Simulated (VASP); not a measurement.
## Li3Ga4H16 (a cell with a defect): single point with PBE

Li3Ga4H16 (a cell with a defect):

```
CELL_PARAMETERS angstrom
-6.42470 0.00000 0.00000
0.00000 -6.92887 0.00000
0.00000 0.00000 6.08969
ATOMIC_POSITIONS crystal
Li 0.00294 0.63618 0.70496
Li 0.58244 0.03565 0.69736
Li 0.55419 0.91301 0.25753
Ga 0.00163 0.19495 0.69202
Ga 0.02609 0.83389 0.26767
Ga 0.45716 0.68512 0.78915
Ga 0.50939 0.28104 0.24908
H 0.82827 0.36245 0.76648
H 0.97177 0.80556 0.52962
H 0.04799 0.34833 0.24974
H 0.09199 0.68500 0.04744
H 0.67320 0.61710 0.85779
H 0.37368 0.46097 0.27422
H 0.96755 0.26196 0.28391
H 0.26789 0.52447 0.77488
H 0.54060 0.80179 0.55192
H 0.66123 0.16392 0.40823
H 0.37854 0.87605 0.90029
H 0.42940 0.13966 0.06301
H 0.23604 0.20715 0.70657
H 0.21631 0.96939 0.21415
H 0.83289 0.97290 0.25046
H 0.91807 0.07206 0.88605
```

```yaml
Program: VASP 6.6.1
Task: single point
Functional: PBE
Potentials_or_basis: VASP PAW PBE potentials, release 64 (Li_sv, Ga_d, H)
Cutoff: 520 eV
k_mesh: 2 × 2 × 2
Occupations: fermi-dirac, width 0.05 eV
Spin: no spin polarisation
Dipole_correction: no
Further_INCAR_settings: LREAL = Auto; ALGO = Normal; EDIFF = 1e-06; NBANDS = 56
```

- Largest force: 1.491 eV/Å
- Band gap on the k mesh: zero (an odd number of electrons rules out a gap without spin polarisation)

Forces in eV/Å, atoms in the order of the input:
```
Li   0.096  0.703  0.891
Li  -0.049 -0.242  0.402
Li   0.231  0.303 -0.282
Ga   1.193 -0.402  0.505
Ga  -0.326  0.352 -0.795
Ga   0.698  0.105 -0.825
Ga   0.272 -0.055 -0.484
H   -0.725 -0.347 -0.700
H   -0.416  0.107 -0.746
H    0.969  0.978  0.233
H    0.884 -0.214  1.181
H   -0.484  0.317  0.450
H   -0.080 -0.459  0.207
H   -0.935 -1.053 -0.292
H   -0.759 -0.622 -0.263
H    0.289  0.208 -0.020
H    0.094 -0.213  0.353
H   -0.139 -0.329  0.289
H   -0.324  0.041 -0.189
H   -0.946 -0.119 -0.298
H   -0.444 -0.252  0.592
H    0.406  0.081 -0.448
H    0.493  1.112  0.239
```

Levels at points of the mesh, in eV from the Fermi level:
```csv
k point,band 34,band 35,band 36,band 37,band 38,band 39,band 40,band 41,band 42,band 43
"(0.00, 0.00, 0.00)",-3.79,-3.66,-3.35,-2.83,-2.66,0.05,0.48,1.44,1.59,1.80
"(0.50, 0.00, 0.00)",-3.97,-3.57,-3.46,-2.84,-2.66,-0.28,0.68,1.74,2.21,2.67
"(0.00, 0.50, 0.00)",-4.03,-3.65,-3.32,-2.84,-2.77,-0.21,0.34,1.74,1.94,2.26
"(0.50, 0.50, 0.00)",-3.91,-3.49,-3.37,-2.82,-2.40,-0.38,0.43,1.75,2.00,2.33
"(0.00, 0.00, 0.50)",-3.86,-3.64,-3.48,-2.93,-2.54,-0.01,0.30,1.78,1.87,2.55
"(0.50, 0.00, 0.50)",-4.05,-3.78,-3.19,-2.73,-2.30,0.33,0.56,1.94,2.74,2.88
"(0.00, 0.50, 0.50)",-4.14,-3.57,-3.33,-2.90,-2.53,0.07,0.44,2.14,2.41,2.50
"(0.50, 0.50, 0.50)",-3.56,-3.33,-3.11,-2.64,-2.43,0.49,0.79,1.50,1.97,2.47
```

Wall time 120 s on 1 thread of AMD EPYC 9R45 96-Core Processor (Zen 5), with other jobs on the host, peak memory 0.35 GiB.

Caveat: the k points lie up to 0.52 Å⁻¹ apart, too coarse for converged energies and pressures of a metal; the atoms stand as in a frame of molecular dynamics; an odd number of electrons without spin polarisation forces a metal; a magnetic or distorted state may lie lower.
